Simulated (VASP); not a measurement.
# Pr4O (P4/mmm) in VASP: single point with PBE

Aim: the single point of Pr4O with PBE.

Everything below comes from runs of VASP 6.6.1. Logs are shortened: lines on timing, memory, paths and dates and some standing lists are left out, and cuts for length are marked.

## Step 1: The cell of the first run

Symmetry: P4/mmm, No. 123, tetragonal system. The conventional cell has a = 4.977 Å, b = 4.977 Å, c = 5.256 Å, α = 90.00°, β = 90.00°, γ = 90.00°. Pr (site symmetry m2m) has 4 Pr at 2.40 to 2.58 Å and 2 O at 3.13 Å within 3.2 Å. O (site symmetry 4/mmm) has 8 Pr at 3.13 Å within 4.1 Å.

## Step 2: Single point, PBE

Contents of INCAR:

```
SYSTEM = Pr4O
PREC = Accurate
ENCUT = 520
EDIFF = 1E-7
ISMEAR = 0
SIGMA = 0.1
LREAL = .FALSE.
LASPH = .TRUE.
NELM = 80
ALGO = Normal
ISIF = 2
LWAVE = .FALSE.
LCHARG = .FALSE.
GGA = PE
NBANDS = 37
```

Contents of KPOINTS:

```
Automatic mesh
0
G
  4 4 4
  0 0 0
```

Contents of POSCAR:

```
Pr4O
1.0
    4.9773611900      0.0000000000      0.0000000000
    0.0000000000      4.9773611900      0.0000000000
    0.0000000000      0.0000000000      5.2558628000
Pr O
4 1
Direct
    0.7407732000      0.7407732000      0.5000000000
    0.2592268000      0.2592268000      0.5000000000
    0.2592268000      0.7407732000      0.5000000000
    0.7407732000      0.2592268000      0.5000000000
    0.5000000000      0.5000000000      0.0000000000
```

Potentials or basis: VASP PAW PBE potentials, release 64 (Pr, O).

Run with:

```bash
> cat potpaw_PBE.64/Pr/POTCAR potpaw_PBE.64/O/POTCAR > POTCAR
> mpirun -np 1 vasp_std > vasp.out
```

OUTCAR:

```text
SYSTEM = Pr4O
   PREC = Accurate
   ENCUT = 520
   EDIFF = 1E-7
   ISMEAR = 0
   LREAL = .FALSE.
   LASPH = .TRUE.
   NELM = 80
   ISIF = 2
   GGA = PE

 ion  position               nearest neighbor table
   1  0.741  0.741  0.500-   3 2.40   4 2.40   3 2.58   4 2.58   2 3.39   2 3.52   2 3.52
   2  0.259  0.259  0.500-   3 2.40   4 2.40   3 2.58   4 2.58   1 3.39   1 3.52   1 3.52
   3  0.259  0.741  0.500-   1 2.40   2 2.40   2 2.58   1 2.58   4 3.39   4 3.52   4 3.52
   4  0.741  0.259  0.500-   1 2.40   2 2.40   2 2.58   1 2.58   3 3.39   3 3.52   3 3.52
   5  0.500  0.500  0.000-

  LATTYP: Found a simple tetragonal cell.
 ALAT       =     4.9773611900
 C/A-ratio  =     1.0559536669

  Lattice vectors:

 A1 = (   4.9773611900,   0.0000000000,   0.0000000000)
 A2 = (   0.0000000000,   4.9773611900,   0.0000000000)
 A3 = (   0.0000000000,   0.0000000000,   5.2558628000)

Analysis of symmetry for initial positions (statically):
=====================================================================
 Subroutine PRICEL returns:
 Original cell was already a primitive cell.

 Routine SETGRP: Setting up the symmetry group for a
 simple tetragonal supercell.

 Subroutine GETGRP returns: Found 16 space group operations
 (whereof 16 operations were pure point group operations)
 out of a pool of 16 trial point group operations.

The static configuration has the point symmetry D_4h.

Analysis of symmetry for dynamics (positions and initial velocities):
=====================================================================
 Subroutine PRICEL returns:
 Original cell was already a primitive cell.

 Routine SETGRP: Setting up the symmetry group for a
 simple tetragonal supercell.

 Subroutine GETGRP returns: Found 16 space group operations
 (whereof 16 operations were pure point group operations)
 out of a pool of 16 trial point group operations.

The dynamic configuration has the point symmetry D_4h.

 Subroutine INISYM returns: Found 16 space group operations
 (whereof 16 operations are pure point group operations),
 and found     1 'primitive' translations

----------------------------------------------------------------------------------------

                                     Primitive cell

  volume of cell :     130.2094

  direct lattice vectors                    reciprocal lattice vectors
     4.977361190  0.000000000  0.000000000     0.200909671  0.000000000  0.000000000
     0.000000000  4.977361190  0.000000000     0.000000000  0.200909671  0.000000000
     0.000000000  0.000000000  5.255862800     0.000000000  0.000000000  0.190263718

  length of vectors
     4.977361190  4.977361190  5.255862800     0.200909671  0.200909671  0.190263718

  position of ions in fractional coordinates (direct lattice)
     0.740773200  0.740773200  0.500000000
     0.259226800  0.259226800  0.500000000
     0.259226800  0.740773200  0.500000000
     0.740773200  0.259226800  0.500000000
     0.500000000  0.500000000  0.000000000

  ion indices of the primitive-cell ions
   primitive index   ion index
                 1           1
                 2           2
                 3           3
                 4           4
                 5           5

----------------------------------------------------------------------------------------

 KPOINTS: Automatic mesh

Automatic generation of k-mesh.
 Grid dimensions read from file:
 generate k-points for:    4    4    4

 Generating k-lattice:

  Cartesian coordinates                     Fractional coordinates (reciprocal lattice)
     0.050227418  0.000000000  0.000000000     0.250000000  0.000000000  0.000000000
     0.000000000  0.050227418  0.000000000     0.000000000  0.250000000  0.000000000
     0.000000000  0.000000000  0.047565930     0.000000000  0.000000000  0.250000000

  Length of vectors
     0.050227418  0.050227418  0.047565930

  Shift w.r.t. Gamma in fractional coordinates (k-lattice)
     0.000000000  0.000000000  0.000000000

 Subroutine IBZKPT returns following result:
 ===========================================

 Found     18 irreducible k-points:

 Following reciprocal coordinates:
            Coordinates               Weight
  0.000000  0.000000  0.000000      1.000000
  0.250000  0.000000  0.000000      4.000000
  0.500000  0.000000  0.000000      2.000000
  0.250000  0.250000  0.000000      4.000000
  0.500000  0.250000  0.000000      4.000000
  0.500000  0.500000  0.000000      1.000000
[... 10 lines left out ...]
  0.500000  0.250000  0.500000      4.000000
  0.500000  0.500000  0.500000      1.000000
   k-points           NKPTS =     18   k-points in BZ     NKDIM =     18   number of bands    NBANDS=     37
   number of dos      NEDOS =    301   number of ions     NIONS =      5
   total plane-waves  NPLWV =  64000
   dimension x,y,z NGX =    40 NGY =   40 NGZ =   40
   dimension x,y,z NGXF=    80 NGYF=   80 NGZF=   80
   ions per type =               4   1
   NGX,Y,Z   is equivalent  to a cutoff of  13.36, 13.36, 12.65 a.u.
   NGXF,Y,Z  is equivalent  to a cutoff of  26.72, 26.72, 25.30 a.u.
 SYSTEM =  Pr4O
   PREC   = accura    normal or accurate (medium, high low for compatibility)
   ISTART =      0    job   : 0-new  1-cont  2-samecut
   ICHARG =      2    charge: 1-file 2-atom 10-const
   ISPIN  =      1    spin polarized calculation?
   LNONCOLLINEAR =      F non collinear calculations
   LSORBIT =      F    spin-orbit coupling
   LASPH  =      T    aspherical Exc in radial PAW
   ENCUT  =  520.0 eV  38.22 Ry    6.18 a.u.   9.25  9.25  9.77*2*pi/ulx,y,z
   NELM   =     80;   NELMIN=  2; NELMDL= -5     # of ELM steps
   EDIFF  = 0.1E-06   stopping-criterion for ELM
   LREAL  =      F    real-space projection
   EDIFFG = 0.1E-05   stopping-criterion for IOM
   NSW    =      0    number of steps for IOM
   IBRION =     -1    ionic relax: 0-MD 1-quasi-New 2-CG
   NFREE  =      0    steps in history (QN), initial steepest desc. (CG)
   ISIF   =      2    stress and relaxation
   ISYM   =      2    0-nonsym 1-usesym 2-fastsym
   POTIM  = 0.5000    time-step for ionic-motion
   TEBEG  =    0.0;   TEEND  =   0.0 temperature during run
   PSTRESS=    0.0 pullay stress
   NELECT =      58.0000    total number of electrons
   NUPDOWN=      -1.0000    fix difference up-down
   EMIN   =  10.00;   EMAX   =-10.00  energy-range for DOS
   EFERMI =   0.00;   METHOD = LEGACY
   ISMEAR =     0;   SIGMA  =   0.10  broadening in eV -4-tet -1-fermi 0-gaus
   EFERMI_NEDOS =   21; number of points for ismear=-14 and -15
   IALGO  =     38    algorithm
   IMIX   =      4    mixing-type and parameters
     AMIX     =   0.40;   BMIX     =  1.00
     AMIX_MAG =   1.60;   BMIX_MAG =  1.00
  volume/ion in A,a.u.               =      26.04       175.74
  Fermi-wavevector in a.u.,A,eV,Ry     =   1.250269  2.362665 21.268246  1.563172
  Thomas-Fermi vector in A             =   2.384271
   LORBIT       =      0    0 simple, 1 ext, 2 COOP (PROOUT), +10 PAW based schemes
   GGA     = PE    functional components
   LHFCALC =     F    Hartree Fock is set to
   AEXX    =    0.0000 exact exchange contribution
   IVDW    =     0    specifies the selected vdW correction
   LEPSILON=     F    determine dielectric tensor
   LRPA    =     F    only Hartree local field effects (RPA)
 non-spin polarized calculation
 Gauss-broadening in eV      SIGMA  =   0.10
  energy-cutoff  :      520.00
  volume of cell :      130.21
 maximum number of plane-waves:      3527
 NGX is ok and might be reduce to    40
   NGX = 19   NGY = 19   NGZ = 19

 number of electron      57.9999997 magnetization

 Free energy of the ion-electron system (eV)
  ---------------------------------------------------
  ext. energy  EPLUGINS =         0.00000000
  ---------------------------------------------------
  free energy    TOTEN  =       -23.19207250 eV

  energy without entropy =      -23.03984117  energy(sigma->0) =      -23.11595684

 E-fermi :   5.5510     XC(G=0):  -9.7636

 val. band max:        5.5464970828   @ k =   0.2500   0.0000   0.5000
 cond. band min:       5.5540708468   @ k =   0.2500   0.0000   0.2500
 fundamental gap:      0.0075737640
 Fermi energy:         5.5509713047

 k-point     1 :       0.0000    0.0000    0.0000
  band No.  band energies     occupation
      1     -31.9621      2.00000
      2     -29.8742      2.00000
      3     -29.8742      2.00000
      4     -27.7132      2.00000
      5     -16.9728      2.00000
      6     -16.9449      2.00000
[... 29 lines left out ...]
     36       5.8976      0.00000
     37       6.3425      0.00000

 k-point     2 :       0.2500    0.0000    0.0000
  band No.  band energies     occupation
      1     -31.7392      2.00000
      2     -30.2325      2.00000
      3     -29.6476      2.00000
      4     -28.0871      2.00000
      5     -16.7656      2.00000
      6     -15.9394      2.00000
[... 29 lines left out ...]
     36       5.9859      0.00000
     37       6.1318      0.00000

 k-point     3 :       0.5000    0.0000    0.0000
  band No.  band energies     occupation
      1     -31.3213      2.00000
      2     -30.7786      2.00000
      3     -29.2261      2.00000
      4     -28.6474      2.00000
      5     -16.3923      2.00000
      6     -16.0257      2.00000
[... 29 lines left out ...]
     36       6.0032      0.00000
     37       6.2169      0.00000

 k-point     4 :       0.2500    0.2500    0.0000
  band No.  band energies     occupation
      1     -31.5161      2.00000
      2     -30.0070      2.00000
      3     -30.0063      2.00000
      4     -28.4577      2.00000
      5     -15.7670      2.00000
      6     -15.7203      2.00000
[... 29 lines left out ...]
     36       5.9949      0.00000
     37       6.0346      0.00000
[... 443 lines left out ...]
      1     -31.5156      2.00000
      2     -30.0066      2.00000
      3     -30.0060      2.00000
      4     -28.4574      2.00000
      5     -15.7661      2.00000
      6     -15.7144      2.00000
[... 29 lines left out ...]
     36       6.1002      0.00000
     37       6.1356      0.00000

 k-point    17 :       0.5000    0.2500    0.5000
  band No.  band energies     occupation
      1     -31.0978      2.00000
      2     -30.5528      2.00000
      3     -29.5853      2.00000
      4     -29.0149      2.00000
      5     -15.3722      2.00000
      6     -14.9972      2.00000
[... 29 lines left out ...]
     36       6.0418      0.00000
     37       6.1214      0.00000

 k-point    18 :       0.5000    0.5000    0.5000
  band No.  band energies     occupation
      1     -30.6811      2.00000
      2     -30.1313      2.00000
      3     -30.1313      2.00000
      4     -29.5707      2.00000
      5     -13.5038      2.00000
      6     -13.1111      2.00000
[... 29 lines left out ...]
     36       5.9608      0.00000
     37       6.1012      0.00000

------------------------ aborting loop because EDIFF is reached ----------------------------------------

  FORCE on cell =-STRESS in cart. coord.  units (eV):
  Direction    XX          YY          ZZ          XY          YZ          ZX
  --------------------------------------------------------------------------------------
  -------------------------------------------------------------------------------------
  Total       17.3206187     17.3206187    -12.7117708      0.0000000      0.0000000      0.0000000
  in kB      213.1236515    213.1236515   -156.4135241      0.0000000      0.0000000      0.0000000
  external PRESSURE =      89.9445930 kB  Pullay stress =       0.0000000 kB

 VOLUME and BASIS-vectors are now :
 -----------------------------------------------------------------------------
  energy-cutoff  :      520.00
  volume of cell :      130.21
      direct lattice vectors                 reciprocal lattice vectors
     4.977361190  0.000000000  0.000000000     0.200909671  0.000000000  0.000000000
     0.000000000  4.977361190  0.000000000     0.000000000  0.200909671  0.000000000
     0.000000000  0.000000000  5.255862800     0.000000000  0.000000000  0.190263718

 POSITION                                       TOTAL-FORCE (eV/Angst)
 -----------------------------------------------------------------------------------
      3.68710      3.68710      2.62793         1.474409      1.474409      0.000000
      1.29027      1.29027      2.62793        -1.474409     -1.474409      0.000000
      1.29027      3.68710      2.62793        -1.474409      1.474409     -0.000000
      3.68710      1.29027      2.62793         1.474409     -1.474409      0.000000
      2.48868      2.48868      0.00000         0.000000      0.000000      0.000000
 -----------------------------------------------------------------------------------
    total drift:                               -0.000000     -0.000000     -0.000000

  FREE ENERGIE OF THE ION-ELECTRON SYSTEM (eV)
  ---------------------------------------------------
  free  energy   TOTEN  =       -23.1920724997 eV

  energy  without entropy=      -23.0398411725  energy(sigma->0) =      -23.11595684
```

It took 9.3 min on 1 thread of Intel Xeon Platinum 8375C at 2.90GHz (Ice Lake), shared host; peak memory 0.28 GiB.

What came out:

```yaml
Free_energy: -23.1921 eV
Pressure: 9.0 GPa
Largest_force: 2.085 eV/Å
Band_gap_on_the_k_mesh: zero (band 29 reaches 5.58 eV, above the bottom of band 30 at 5.54 eV)
```

Forces on the atoms (eV/Å):
```
Pr   1.474  1.474  0.000
Pr  -1.474 -1.474  0.000
Pr  -1.474  1.474  0.000
Pr   1.474 -1.474  0.000
O    0.000  0.000  0.000
```

Stress tensor (GPa, compression positive):
```
 21.31   0.00   0.00
  0.00  21.31   0.00
  0.00   0.00 -15.64
```

Caveat: spin-orbit coupling is left out, which moves the levels of the heavy elements; the run has no spin polarisation; without U or exact exchange the f levels are misplaced, which can close gaps and shift moments and volumes; forces of over 1 eV/Å act on the atoms, so gaps and moduli don't describe the material at rest.
